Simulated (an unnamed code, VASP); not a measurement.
## Two plane-wave programs on In3GaAs4

```
In Ga As
1.0
     4.28797    0.00000    0.00000
    -2.14398    3.71349    0.00000
     0.00000    0.00000   14.13680
In Ga As
3 1 4
Direct
  0.00000 0.00000 0.74933
  0.33333 0.66667 0.00539
  0.33333 0.66667 0.49312
  0.00000 0.00000 0.24914
  0.00000 0.00000 0.07206
  0.00000 0.00000 0.56005
  0.33333 0.66667 0.30283
  0.33333 0.66667 0.81609
```

Alike in both runs: functional PBE; k mesh 12 × 12 × 4; occupations gaussian, width 0.1 eV; no spin polarisation.

The unnamed code relaxed the structure, and its values are those at the end. VASP's run is a single point on that final structure, the one shown.

|  | VASP | unnamed code |
| --- | --- | --- |
| version | VASP 6.6.1 | unnamed code |
| potentials or method | VASP PAW PBE potentials, release 64 (In_d, Ga_d, As) | scalar-relativistic, plane waves, PAW |
| plane-wave cutoff (eV) | 520 | 420 |
| valence electrons in the cell | 72 | 112 |

VASP gave:

```
gap on the k mesh at the Fermi level (eV) : none
pressure (GPa)                            : 0.1
```

What did the unnamed code give for the same quantities?

gap on the k mesh at the Fermi level (eV): none; pressure (GPa): 0.0.

A gap of «none» marks a metal or a gap that the smearing closes. VASP's potentials hold 72 valence electrons a cell and the unnamed code's 112, so a difference there can come from the potentials and not from the codes.

How long it took:

|  | unnamed code | VASP |
| --- | --- | --- |
| wall time | 9.0 min | not given |
| run on | 1 thread | 1 core |
| processor | Arm Neoverse V1 | Intel Xeon Platinum 8488C (Sapphire Rapids) |
| launch command | `dft run input.yaml --threads 1 --pin off --max-ram 2560MiB --backend cpu --events-out ev --progress --plain --runs-dir out` | `mpirun -np 1 vasp_std > vasp.out` |

Each time is that of a single run on a host shared with other jobs, which can slow it. The unnamed code's time covers its whole relaxation, of 4 steps. The unnamed code was a development build. These times show the scale of the cost.
